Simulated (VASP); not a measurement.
Input of a VASP 6.6.1 run:

Contents of POSCAR:

```
BN
1.0
    2.5405666211      0.0000000000      0.0000000000
   -1.2702833105      2.2001952339      0.0000000000
    0.0000000000      0.0000000000      4.2026461129
B N
2 2
Direct
    0.3333333333      0.6666666667     -0.0002367517
    0.6666666667      0.3333333333      0.4997632483
    0.3333333333      0.6666666667      0.3742367517
    0.6666666667      0.3333333333      0.8742367517
```

INCAR.step1

```
SYSTEM = BN
  PREC = Accurate
  ENCUT = 660
  ISMEAR = 0
  SIGMA = 0.02
  LREAL = .False.
  LASPH = .True.
  NELM = 120
  NBANDS = 16
  GGA = PE
  ALGO = Normal
  EDIFF = 1E-5
  LWAVE = .True.
  LCHARG = .False.
  GGA_COMPAT = .False.
```

INCAR.step2

```
SYSTEM = BN
  PREC = Accurate
  ENCUT = 660
  EDIFF = 1E-6
  ISMEAR = 0
  SIGMA = 0.02
  LREAL = .False.
  LASPH = .True.
  NELM = 120
  ALGO = Normal
  ISIF = 2
  LWAVE = .False.
  LCHARG = .True.
  METAGGA = R2SCAN
  LMIXTAU = .True.
  LELF = .True.
  LVHAR = .True.
  NBANDS = 16
  ISTART = 1
  GGA_COMPAT = .False.
```

Contents of KPOINTS:

```
Automatic mesh
0
Gamma
  12 12 6
  0 0 0
```

Potentials or basis: VASP PAW PBE potentials, release 64 (B, N).

Command:

```sh
$ cat potpaw_PBE.64/B/POTCAR potpaw_PBE.64/N/POTCAR > POTCAR
$ cp INCAR.step1 INCAR
$ mpirun -np 1 vasp_std > vasp.out
$ cp INCAR.step2 INCAR
$ mpirun -np 1 vasp_std > vasp.out
```

**Question.** What does it give for the largest force?

**Answer.** 0.006 eV/Å.

**Question.** What does it give for the pressure?

**Answer.** 2.7 GPa.

**Question.** Predict the band gap on the k mesh.

**Answer.** 5.70 eV (least direct gap 9.00 eV).

Forces on the atoms (eV/Å):
```
B    0.000  0.000 -0.006
B    0.000  0.000 -0.006
N    0.000  0.000  0.006
N    0.000  0.000  0.006
```

Caveat: the PAW data sets were made with another functional, which shifts forces and pressure a little. A k mesh can miss the band edges.

Run time: the r2SCAN single point behind this (4 atoms in its input) needed 79 s on one MPI rank of Intel Xeon 8481C. The host was shared with other jobs.
